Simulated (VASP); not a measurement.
# Ca2GeSb2 (Cmcm) in VASP: single point with r2SCAN+rVV10

Aim: the single point of Ca2GeSb2 with r2SCAN+rVV10.

Everything below comes from runs of VASP 6.6.1. Logs are shortened: lines on timing, memory, paths and dates and some standing lists are left out, and cuts for length are marked.

## Step 1: The cell of the first run

The structure is orthorhombic, space group Cmcm (No. 63). The conventional cell has a = 7.324 Å, b = 15.114 Å, c = 5.145 Å, α = 90.00°, β = 90.00°, γ = 90.00°. Ca (site symmetry m2m) has 6 Sb at 3.19 to 3.53 Å and 6 Ca at 3.48 to 4.33 Å and 4 Ge at 4.06 Å within 4.4 Å. Ca (site symmetry m2m) has 2 Ge at 3.17 Å and 6 Sb at 3.27 to 3.37 Å and 4 Ca at 4.05 to 4.33 Å within 4.4 Å. Ge (site symmetry 2/m) has 2 Ge at 2.57 Å and 4 Sb at 2.99 Å and 2 Ca at 3.17 Å within 3.4 Å. Within 3.9 Å of Sb (site symmetry m) lie 2 Ge at 2.99 Å and 6 Ca at 3.19 to 3.53 Å and 2 Sb at 3.47 to 3.85 Å.

## Step 2: Single point, r2SCAN+rVV10

The input, POSCAR:

```
Ca2GeSb2
1.0
    3.6619743530     -7.5569213106      0.0000000000
    3.6619743530      7.5569213106      0.0000000000
    0.0000000000      0.0000000000      5.1452003499
Ca Ge Sb
4 2 4
Direct
    0.5777324088      0.4222675912      0.7500000000
    0.1916492344      0.8083507656      0.7500000000
    0.4222675912      0.5777324088      0.2500000000
    0.8083507656      0.1916492344      0.2500000000
    0.0000000000      0.0000000000      0.0000000000
    0.0000000000      0.0000000000      0.5000000000
    0.1375568046      0.3882616561      0.7500000000
    0.3882616561      0.1375568046      0.2500000000
    0.8624431954      0.6117383439      0.2500000000
    0.6117383439      0.8624431954      0.7500000000
```

The input, INCAR.step1:

```
SYSTEM = Ca2GeSb2
ALGO     = Normal         ! electronic algorithm
EDIFF    = 1E-5           ! SCF threshold, eV
ENCUT    = 550            ! plane-wave cutoff, eV
GGA      = PE             ! functional
GGA_COMPAT= .FALSE.      
ISMEAR   = -1             ! smearing method
LASPH    = .TRUE.         ! aspherical terms in the spheres
LCHARG   = .FALSE.        ! write CHGCAR
LREAL    = .FALSE.        ! projectors in reciprocal space
LWAVE    = .TRUE.         ! write WAVECAR
NBANDS   = 55             ! bands
NELM     = 120            ! most SCF steps
PREC     = Accurate       ! precision mode
SIGMA    = 0.03           ! smearing width, eV
```

The input, INCAR.step2:

```
SYSTEM = Ca2GeSb2
ALGO     = Normal         ! electronic algorithm
BPARAM   = 11.95        
CPARAM   = 0.0093       
EDIFF    = 1E-6           ! SCF threshold, eV
ENCUT    = 550            ! plane-wave cutoff, eV
GGA_COMPAT= .FALSE.      
ISIF     = 2              ! what is computed and relaxed
ISMEAR   = -1             ! smearing method
ISTART   = 1            
IVDW_NL  = 2            
LASPH    = .TRUE.         ! aspherical terms in the spheres
LCHARG   = .FALSE.        ! write CHGCAR
LMIXTAU  = .TRUE.       
LREAL    = .FALSE.        ! projectors in reciprocal space
LUSE_VDW = .TRUE.       
LWAVE    = .FALSE.        ! write WAVECAR
METAGGA  = R2SCAN         ! meta-GGA
NBANDS   = 55             ! bands
NELM     = 120            ! most SCF steps
PREC     = Accurate       ! precision mode
SIGMA    = 0.03           ! smearing width, eV
```

The input, KPOINTS:

```
k-points
0
G
  4 4 4
  0 0 0
```

Potentials or basis: VASP PAW PBE potentials, release 64 (Ca_sv, Ge_d, Sb).

The run is started by

```
$ cat potpaw_PBE.64/Ca_sv/POTCAR potpaw_PBE.64/Ge_d/POTCAR potpaw_PBE.64/Sb/POTCAR > POTCAR
$ cp INCAR.step1 INCAR
$ mpirun -np 1 vasp_std > vasp.out
$ cp INCAR.step2 INCAR
$ mpirun -np 1 vasp_std > vasp.out
```

OUTCAR:

```text
SYSTEM = Ca2GeSb2
   BPARAM = 11.95
   EDIFF = 1E-6
   ENCUT = 550
   ISIF = 2
   ISMEAR = -1
   ISTART = 1
   IVDW_NL = 2
   LASPH = .TRUE.
   LREAL = .FALSE.
   METAGGA = R2SCAN
   NELM = 120
   PREC = Accurate

 ion  position               nearest neighbor table
   1  0.578  0.422  0.750-   8 3.19   9 3.19   8 3.19   9 3.19
   2  0.192  0.808  0.750-   7 3.27  10 3.27   9 3.37   8 3.37   8 3.37   9 3.37
   3  0.422  0.578  0.250-   7 3.19  10 3.19   7 3.19  10 3.19
   4  0.808  0.192  0.250-   8 3.27   9 3.27   7 3.37  10 3.37   7 3.37  10 3.37
   5  0.000  0.000  0.000-   6 2.57   6 2.57   8 2.99   9 2.99  10 2.99   7 2.99
   6  0.000  0.000  0.500-   5 2.57   5 2.57   8 2.99   9 2.99  10 2.99   7 2.99
   7  0.138  0.388  0.750-   5 2.99   6 2.99   3 3.19   3 3.19   2 3.27   4 3.37   4 3.37  10 3.47

   8  0.388  0.138  0.250-   5 2.99   6 2.99   1 3.19   1 3.19   4 3.27   2 3.37   2 3.37   9 3.47

   9  0.862  0.612  0.250-   5 2.99   6 2.99   1 3.19   1 3.19   4 3.27   2 3.37   2 3.37   8 3.47

  10  0.612  0.862  0.750-   5 2.99   6 2.99   3 3.19   3 3.19   2 3.27   4 3.37   4 3.37   7 3.47

  LATTYP: Found a base centered orthorhombic cell.
 ALAT       =     7.3239487060
 B/A-ratio  =     2.0636193982
 C/A-ratio  =     0.7025172563

  Lattice vectors:

 A1 = (   3.6619743530,  -7.5569213106,   0.0000000000)
 A2 = (   3.6619743530,   7.5569213106,   0.0000000000)
 A3 = (   0.0000000000,   0.0000000000,   5.1452003499)

Analysis of symmetry for initial positions (statically):
=====================================================================
 Subroutine PRICEL returns:
 Original cell was already a primitive cell.

 Routine SETGRP: Setting up the symmetry group for a
 base centered orthorhombic supercell.

 Subroutine GETGRP returns: Found  8 space group operations
 (whereof  4 operations were pure point group operations)
 out of a pool of  8 trial point group operations.

The static configuration has the point symmetry C_2h.
 The point group associated with its full space group is D_2h.

Analysis of symmetry for dynamics (positions and initial velocities):
=====================================================================
 Subroutine PRICEL returns:
 Original cell was already a primitive cell.

 Routine SETGRP: Setting up the symmetry group for a
 base centered orthorhombic supercell.

 Subroutine GETGRP returns: Found  8 space group operations
 (whereof  4 operations were pure point group operations)
 out of a pool of  8 trial point group operations.

The dynamic configuration has the point symmetry C_2h.
 The point group associated with its full space group is D_2h.

 Subroutine INISYM returns: Found  8 space group operations
 (whereof  4 operations are pure point group operations),
 and found     1 'primitive' translations

----------------------------------------------------------------------------------------

                                     Primitive cell

  volume of cell :     284.7689

  direct lattice vectors                    reciprocal lattice vectors
     3.661974353 -7.556921311  0.000000000     0.136538368 -0.066164511  0.000000000
     3.661974353  7.556921311  0.000000000     0.136538368  0.066164511  0.000000000
     0.000000000  0.000000000  5.145200350     0.000000000  0.000000000  0.194355891

  length of vectors
     8.397446984  8.397446984  5.145200350     0.151724976  0.151724976  0.194355891

  position of ions in fractional coordinates (direct lattice)
     0.577732409  0.422267591  0.750000000
     0.191649234  0.808350766  0.750000000
     0.422267591  0.577732409  0.250000000
     0.808350766  0.191649234  0.250000000
     0.000000000  0.000000000  0.000000000
     0.000000000  0.000000000  0.500000000
     0.137556805  0.388261656  0.750000000
     0.388261656  0.137556805  0.250000000
     0.862443195  0.611738344  0.250000000
     0.611738344  0.862443195  0.750000000

  ion indices of the primitive-cell ions
   primitive index   ion index
                 1           1
                 2           2
                 3           3
                 4           4
                 5           5
                 6           6
                 7           7
                 8           8
                 9           9
                10          10

----------------------------------------------------------------------------------------

 KPOINTS: k-points

Automatic generation of k-mesh.
 Grid dimensions read from file:
 generate k-points for:    4    4    4

 Generating k-lattice:

  Cartesian coordinates                     Fractional coordinates (reciprocal lattice)
     0.034134592 -0.016541128  0.000000000     0.250000000  0.000000000  0.000000000
     0.034134592  0.016541128  0.000000000     0.000000000  0.250000000  0.000000000
     0.000000000  0.000000000  0.048588973     0.000000000  0.000000000  0.250000000

  Length of vectors
     0.037931244  0.037931244  0.048588973

  Shift w.r.t. Gamma in fractional coordinates (k-lattice)
     0.000000000  0.000000000  0.000000000

 Subroutine IBZKPT returns following result:
 ===========================================

 Found     21 irreducible k-points:

 Following reciprocal coordinates:
            Coordinates               Weight
  0.000000  0.000000  0.000000      1.000000
  0.250000  0.000000  0.000000      4.000000
  0.500000  0.000000  0.000000      2.000000
  0.250000  0.250000  0.000000      2.000000
  0.500000  0.250000  0.000000      4.000000
 -0.250000  0.250000  0.000000      2.000000
[... 13 lines left out ...]
 -0.250000  0.250000  0.500000      2.000000
  0.500000  0.500000  0.500000      1.000000
   k-points           NKPTS =     21   k-points in BZ     NKDIM =     21   number of bands    NBANDS=     55
   number of dos      NEDOS =    301   number of ions     NIONS =     10
   total plane-waves  NPLWV = 163840
   dimension x,y,z NGX =    64 NGY =   64 NGZ =   40
   dimension x,y,z NGXF=   128 NGYF=  128 NGZF=   80
   ions per type =               4   2   4
   NGX,Y,Z   is equivalent  to a cutoff of  12.67, 12.67, 12.92 a.u.
   NGXF,Y,Z  is equivalent  to a cutoff of  25.34, 25.34, 25.85 a.u.
 SYSTEM =  Ca2GeSb2
   PREC   = accura    normal or accurate (medium, high low for compatibility)
   ISTART =      1    job   : 0-new  1-cont  2-samecut
   ICHARG =      0    charge: 1-file 2-atom 10-const
   ISPIN  =      1    spin polarized calculation?
   LNONCOLLINEAR =      F non collinear calculations
   LSORBIT =      F    spin-orbit coupling
   LASPH  =      T    aspherical Exc in radial PAW
   ENCUT  =  550.0 eV  40.42 Ry    6.36 a.u.  16.06 16.06  9.84*2*pi/ulx,y,z
   NELM   =    120;   NELMIN=  2; NELMDL=  0     # of ELM steps
   EDIFF  = 0.1E-05   stopping-criterion for ELM
   LREAL  =      F    real-space projection
   EDIFFG = 0.1E-04   stopping-criterion for IOM
   NSW    =      0    number of steps for IOM
   IBRION =     -1    ionic relax: 0-MD 1-quasi-New 2-CG
   NFREE  =      0    steps in history (QN), initial steepest desc. (CG)
   ISIF   =      2    stress and relaxation
   ISYM   =      2    0-nonsym 1-usesym 2-fastsym
   POTIM  = 0.5000    time-step for ionic-motion
   TEBEG  =    0.0;   TEEND  =   0.0 temperature during run
   PSTRESS=    0.0 pullay stress
   NELECT =      88.0000    total number of electrons
   NUPDOWN=      -1.0000    fix difference up-down
   EMIN   =  10.00;   EMAX   =-10.00  energy-range for DOS
   EFERMI =   0.00;   METHOD = LEGACY
   ISMEAR =    -1;   SIGMA  =   0.03  broadening in eV -4-tet -1-fermi 0-gaus
   EFERMI_NEDOS =   21; number of points for ismear=-14 and -15
   IALGO  =     38    algorithm
   IMIX   =      4    mixing-type and parameters
     AMIX     =   0.40;   BMIX     =  1.00
     AMIX_MAG =   1.60;   BMIX_MAG =  1.00
  volume/ion in A,a.u.               =      28.48       192.17
  Fermi-wavevector in a.u.,A,eV,Ry     =   1.106806  2.091560 16.667407  1.225020
  Thomas-Fermi vector in A             =   2.243312
   LORBIT       =      0    0 simple, 1 ext, 2 COOP (PROOUT), +10 PAW based schemes
   METAGGA = R2SCAN    functional components
   LHFCALC =     F    Hartree Fock is set to
   AEXX    =    0.0000 exact exchange contribution
   IVDW_NL    =     2    kernel type
   BPARAM     =11.9500
   IVDW    =     0    specifies the selected vdW correction
   LEPSILON=     F    determine dielectric tensor
   LRPA    =     F    only Hartree local field effects (RPA)
 non-spin polarized calculation
  energy-cutoff  :      550.00
  volume of cell :      284.77
 maximum number of plane-waves:      8366
   NGX = 33   NGY = 33   NGZ = 19

 number of electron      88.0000003 magnetization

 Free energy of the ion-electron system (eV)
  ---------------------------------------------------
  ext. energy  EPLUGINS =         0.00000000
  ---------------------------------------------------
  free energy    TOTEN  =      -162.82843026 eV

  energy without entropy =     -162.81579850  energy(sigma->0) =     -162.82211438

 E-fermi :   5.0618     XC(G=0):  -9.8587

 val. band max:        5.0414136852   @ k =   0.2500   0.0000   0.2500
 cond. band min:       5.0931682824   @ k =   0.2500   0.2500   0.0000
 fundamental gap:      0.0517545971
 Fermi energy:         5.0617797487

 k-point     1 :       0.0000    0.0000    0.0000
  band No.  band energies     occupation
      1     -38.1302      2.00000
      2     -38.1101      2.00000
      3     -38.0943      2.00000
      4     -38.0938      2.00000
      5     -20.4363      2.00000
      6     -20.3416      2.00000
[... 47 lines left out ...]
     54       8.3358      0.00000
     55       8.5517      0.00000

 k-point     2 :       0.2500    0.0000    0.0000
  band No.  band energies     occupation
      1     -38.1301      2.00000
      2     -38.1101      2.00000
      3     -38.0943      2.00000
      4     -38.0940      2.00000
      5     -20.4363      2.00000
      6     -20.3416      2.00000
[... 47 lines left out ...]
     54       8.2491      0.00000
     55       8.3679      0.00000

 k-point     3 :       0.5000    0.0000    0.0000
  band No.  band energies     occupation
      1     -38.1301      2.00000
      2     -38.1101      2.00000
      3     -38.0942      2.00000
      4     -38.0942      2.00000
      5     -20.4363      2.00000
      6     -20.3417      2.00000
[... 978 lines left out ...]
 k-point    20 :      -0.2500    0.2500    0.5000
  band No.  band energies     occupation
      1     -38.1200      2.00000
      2     -38.1200      2.00000
      3     -38.0940      2.00000
      4     -38.0940      2.00000
      5     -20.2922      2.00000
      6     -20.2922      2.00000
[... 47 lines left out ...]
     54       7.8721      0.00000
     55       8.4197      0.00000

 k-point    21 :       0.5000    0.5000    0.5000
  band No.  band energies     occupation
      1     -38.1200      2.00000
      2     -38.1200      2.00000
      3     -38.0940      2.00000
      4     -38.0940      2.00000
      5     -20.2922      2.00000
      6     -20.2922      2.00000
[... 47 lines left out ...]
     54       8.2464      0.00000
     55       8.4190      0.00000

------------------------ aborting loop because EDIFF is reached ----------------------------------------

  FORCE on cell =-STRESS in cart. coord.  units (eV):
  Direction    XX          YY          ZZ          XY          YZ          ZX
  --------------------------------------------------------------------------------------
  -------------------------------------------------------------------------------------
  Total        0.4325338      0.3202157      0.4957584      0.0000000      0.0000000      0.0000000
  in kB        2.4335381      1.8016096      2.7892549      0.0000000      0.0000000      0.0000000
  external PRESSURE =       2.3414675 kB  Pullay stress =       0.0000000 kB

 VOLUME and BASIS-vectors are now :
 -----------------------------------------------------------------------------
  energy-cutoff  :      550.00
  volume of cell :      284.77
      direct lattice vectors                 reciprocal lattice vectors
     3.661974353 -7.556921311  0.000000000     0.136538368 -0.066164511  0.000000000
     3.661974353  7.556921311  0.000000000     0.136538368  0.066164511  0.000000000
     0.000000000  0.000000000  5.145200350     0.000000000  0.000000000  0.194355891

 POSITION                                       TOTAL-FORCE (eV/Angst)
 -----------------------------------------------------------------------------------
      3.66197     -1.17484      3.85890         0.000000     -0.001797      0.000000
      3.66197      4.66036      3.85890         0.000000      0.000625     -0.000000
      3.66197      1.17484      1.28630         0.000000      0.001797      0.000000
      3.66197     -4.66036      1.28630         0.000000     -0.000625      0.000000
      0.00000      0.00000      0.00000         0.000000      0.000000      0.000000
      0.00000      0.00000      2.57260        -0.000000      0.000000      0.000000
      1.92553      1.89456      3.85890        -0.012540      0.005186      0.000000
      1.92553     -1.89456      1.28630        -0.012540     -0.005186      0.000000
      5.39841     -1.89456      1.28630         0.012540     -0.005186      0.000000
      5.39841      1.89456      3.85890         0.012540      0.005186      0.000000
 -----------------------------------------------------------------------------------
    total drift:                               -0.000000      0.000000     -0.000000

  FREE ENERGIE OF THE ION-ELECTRON SYSTEM (eV)
  ---------------------------------------------------
  free  energy   TOTEN  =      -162.8284302578 eV

  energy  without entropy=     -162.8157984959  energy(sigma->0) =     -162.82211438
```

Wall time 56 min (1 thread of Intel Xeon 8259CL, shared host); peak memory 1.2 GiB.

What came out:

* Free energy: -162.8284 eV
* Pressure: 0.2 GPa
* Largest force: 0.014 eV/Å
* Band gap on the k mesh: zero (bands 44 and 45 overlap by 0.90 eV)

Forces on the atoms (eV/Å):
```
Ca   0.000 -0.002  0.000
Ca   0.000  0.001  0.000
Ca   0.000  0.002  0.000
Ca   0.000 -0.001  0.000
Ge   0.000  0.000  0.000
Ge   0.000  0.000  0.000
Sb  -0.013  0.005  0.000
Sb  -0.013 -0.005  0.000
Sb   0.013 -0.005  0.000
Sb   0.013  0.005  0.000
```

Stress tensor (GPa, compression positive):
```
0.24 0.00 0.00
0.00 0.18 0.00
0.00 0.00 0.28
```

Levels at points of the mesh, in eV from the Fermi level:
```tsv
k point	band 40	band 41	band 42	band 43	band 44	band 45	band 46	band 47	band 48	band 49
(0.00, 0.00, 0.00)	-1.63	-1.52	-1.33	-1.15	0.49	0.83	1.34	1.51	1.89	1.93
(0.50, 0.00, 0.00)	-1.98	-1.68	-1.39	-1.08	-0.55	0.06	1.24	1.64	1.66	2.12
(0.50, 0.50, 0.00)	-1.23	-0.96	-0.63	0.05	0.59	0.99	1.25	1.30	1.57	1.95
(0.00, 0.00, 0.50)	-1.85	-0.84	-0.84	0.60	0.60	1.58	1.58	1.64	1.64	2.00
(0.50, 0.00, 0.50)	-1.92	-1.48	-1.48	-0.66	-0.66	1.20	1.20	1.97	1.97	2.21
(0.50, 0.50, 0.50)	-1.95	-1.72	-1.72	0.56	0.56	0.78	0.78	1.69	1.69	2.24
```

Caveat: the PAW data sets were made with another functional, which shifts forces and pressure a little; spin-orbit coupling is left out, which moves the levels of the heavy elements.

The gap in the log of VASP goes by the Fermi energy; the results here count the filled bands.